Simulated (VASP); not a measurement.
Input of a VASP 6.6.1 run:

Contents of INCAR:

```
SYSTEM = CdS
PREC     = Accurate       ! precision mode
ENCUT    = 500            ! plane-wave cutoff, eV
EDIFF    = 1E-8           ! SCF threshold, eV
ISMEAR   = 0              ! smearing method
SIGMA    = 0.01           ! smearing width, eV
LREAL    = .FALSE.        ! projectors in reciprocal space
LASPH    = .TRUE.         ! aspherical terms in the spheres
NELM     = 120            ! most SCF steps
ALGO     = Normal         ! electronic algorithm
ISIF     = 3              ! what is computed and relaxed
LWAVE    = .FALSE.        ! write WAVECAR
LCHARG   = .FALSE.        ! write CHGCAR
GGA      = PE             ! functional
IBRION   = 6              ! ionic algorithm
NFREE    = 2            
POTIM    = 0.015          ! step
NSW      = 1              ! ionic steps
GGA_COMPAT= .FALSE.
```

Contents of KPOINTS:

```
Automatic mesh
0
G
  6 6 4
  0 0 0
```

POSCAR

```
CdS
1.0
    4.1500000000      0.0000000000      0.0000000000
   -2.0750000000      3.5940054257      0.0000000000
    0.0000000000      0.0000000000      6.7370000000
Cd S
2 2
Direct
    0.6666666667      0.3333333333      0.5000000000
    0.3333333333      0.6666666667      0.0000000000
    0.6666666667      0.3333333333      0.8750000000
    0.3333333333      0.6666666667      0.3750000000
```

Potentials or basis: VASP PAW PBE potentials, release 64 (Cd, S).

The run is started by

```bash
$ cat potpaw_PBE.64/Cd/POTCAR potpaw_PBE.64/S/POTCAR > POTCAR
$ mpirun -np 1 vasp_std > vasp.out
```

(1) Estimate the Voigt bulk modulus.

(2) Estimate the highest phonon frequency at Γ, LO-TO splitting left out.

## Answers

(1) 64 GPa.

(2) 303 cm⁻¹.

Note on the elastic constants: the pressures along x, y and z are 2.2, 2.2 and 2.8 GPa, from the first "in kB" line of OUTCAR. VASP's IBRION = 6 tables leave the pressure out of the nine constants of the upper-left block (C11, C12, …, C33). This is a convention, and it matters only for a stressed cell: the moduli and the test of stability need the slopes of stress against strain, which include it. So each of those nine had the mean of the pressures along its two axes added, and the others, such as C44, are unchanged. For a stress that isn't hydrostatic this is approximate, and the constants may still be off by about 0.65 GPa. That makes C11 86 GPa in place of 84, and the Voigt bulk modulus 64 GPa in place of 62.

Caveat: the cell is under stress, which shifts elastic constants.

Timing: the PBE elastic-constant run behind this (4 atoms in its input) took 29 min of wall time on one MPI rank of virtual AMD Turin. The host was shared with other jobs.
